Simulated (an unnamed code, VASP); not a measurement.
## Two plane-wave programs on Li2ScAgC6N6

```
Li Sc Ag C N
1.0
     0.00000    5.92158    5.92158
     5.92158    0.00000    5.92158
     5.92158    5.92158    0.00000
Li Sc Ag C N
2 1 1 6 6
Direct
  0.25000 0.25000 0.25000
  0.75000 0.75000 0.75000
  0.00000 0.00000 0.00000
  0.50000 0.50000 0.50000
  0.80605 0.19395 0.19395
  0.19395 0.80605 0.19395
  0.19395 0.19395 0.80605
  0.19395 0.80605 0.80605
  0.80605 0.19395 0.80605
  0.80605 0.80605 0.19395
  0.70720 0.29280 0.29280
  0.29280 0.70720 0.29280
  0.29280 0.29280 0.70720
  0.29280 0.70720 0.70720
  0.70720 0.29280 0.70720
  0.70720 0.70720 0.29280
```

Alike in both runs: functional PBE; k mesh 4 × 4 × 4; occupations gaussian, width 0.02 eV; no spin polarisation.

The unnamed code relaxed the structure, and its values are those at the end. VASP's run is a single point on that final structure, the one shown.

```csv
,VASP,unnamed code
version,VASP 6.6.1,unnamed code
potentials or method,"VASP PAW PBE potentials, release 64 (Li_sv, Sc_sv, Ag, C, N)","scalar-relativistic, plane waves, PAW"
plane-wave cutoff (eV),520,420
valence electrons in the cell,82,90
```

VASP gave:

- gap on the k mesh at the Fermi level (eV): 1.46
- least direct gap on the mesh (eV): 1.46
- rms of the force components (eV/Å): 0.200

Q: What did the unnamed code give for the same quantities?

A: gap on the k mesh at the Fermi level (eV): 1.48; least direct gap on the mesh (eV): 1.48; rms of the force components (eV/Å): 0.001.

One of these differences is far larger than is usual between the two programs; its cause wasn't traced. VASP's potentials hold 82 valence electrons a cell and the unnamed code's 90, so a difference there can come from the potentials and not from the codes.

Noted on VASP's run: the cutoff is under 1.25 times that of the potentials, so the pressure is a little rough; the standard files for N, O and F lose accuracy on very short bonds.

Cost of the runs:

|  | unnamed code | VASP |
| --- | --- | --- |
| wall time | 18 s | not given |
| run on | 1 thread | 1 core |
| processor | AMD EPYC 9R45 (Zen 5) | AMD EPYC 7R13 (Zen 3) |
| launch command | `dft run input.yaml --threads 1 --pin off --max-ram 2560MiB --backend cpu --events-out ev --progress --plain --runs-dir out` | `mpirun -np 1 vasp_std > vasp.out` |

Each run was timed once on a shared host, so it is rough. The unnamed code's time covers its whole relaxation, of 3 steps. The unnamed code was a development build.
